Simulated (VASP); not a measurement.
Input of a VASP 6.6.1 run:

The input POSCAR:

```
Mn2InN2
1.0
    2.7770159899     -1.6127287546      0.0000000000
    2.7770159899      1.6127287546      0.0000000000
   -0.0228246757      0.0000000000      7.4063662167
In Mn N
1 2 2
Direct
    0.0000000000      0.0000000000      0.5000000000
    0.6664280000      0.6664280000      0.8856840000
    0.3335720000      0.3335720000      0.1143160000
    0.6679540000      0.6679540000      0.1518960000
    0.3320460000      0.3320460000      0.8481040000
```

INCAR.step1

```
SYSTEM = Mn2InN2
  PREC = Accurate
  ENCUT = 520
  ISMEAR = 0
  SIGMA = 0.05
  LREAL = .False.
  LASPH = .True.
  NELM = 150
  ISPIN = 2
  MAGMOM = 0 4 4 0 0
  LMAXMIX = 4
  NBANDS = 36
  GGA = PE
  ALGO = Normal
  EDIFF = 1E-4
  LWAVE = .True.
  LCHARG = .False.
```

File INCAR.step2:

```
SYSTEM = Mn2InN2
  PREC = Accurate
  ENCUT = 520
  EDIFF = 1E-6
  ISMEAR = 0
  SIGMA = 0.05
  LREAL = .False.
  LASPH = .True.
  NELM = 150
  ALGO = Normal
  ISIF = 2
  LWAVE = .False.
  LCHARG = .True.
  ISPIN = 2
  MAGMOM = 0 4 4 0 0
  LORBIT = 11
  LMAXMIX = 4
  METAGGA = R2SCAN
  LMIXTAU = .True.
  LELF = .True.
  LVHAR = .True.
  NBANDS = 36
  ISTART = 1
```

File KPOINTS:

```
regular mesh
0
Gamma
  8 8 3
  0 0 0
```

Potentials or basis: VASP PAW PBE potentials, release 64 (In_d, Mn_pv, N).

Launch:

```bash
$ cat potpaw_PBE.64/In_d/POTCAR potpaw_PBE.64/Mn_pv/POTCAR potpaw_PBE.64/N/POTCAR > POTCAR
$ cp INCAR.step1 INCAR
$ mpirun -np 1 vasp_std > vasp.out
$ cp INCAR.step2 INCAR
$ mpirun -np 1 vasp_std > vasp.out
```

(1) Predict the largest force.

(2) Estimate the net moment.

Answers

(1) 0.186 eV/Å.

(2) 4.35 μB per cell.

Caveat: the PAW data sets were made with another functional, which shifts forces and pressure a little; the run started ferromagnetic, and an antiferromagnetic order may lie lower in energy.

Time and hardware: the r2SCAN single point behind this (5 atoms in its input) took 34 min of wall time on one MPI rank of Intel Xeon 8259CL. The host was shared, so the time is rough.
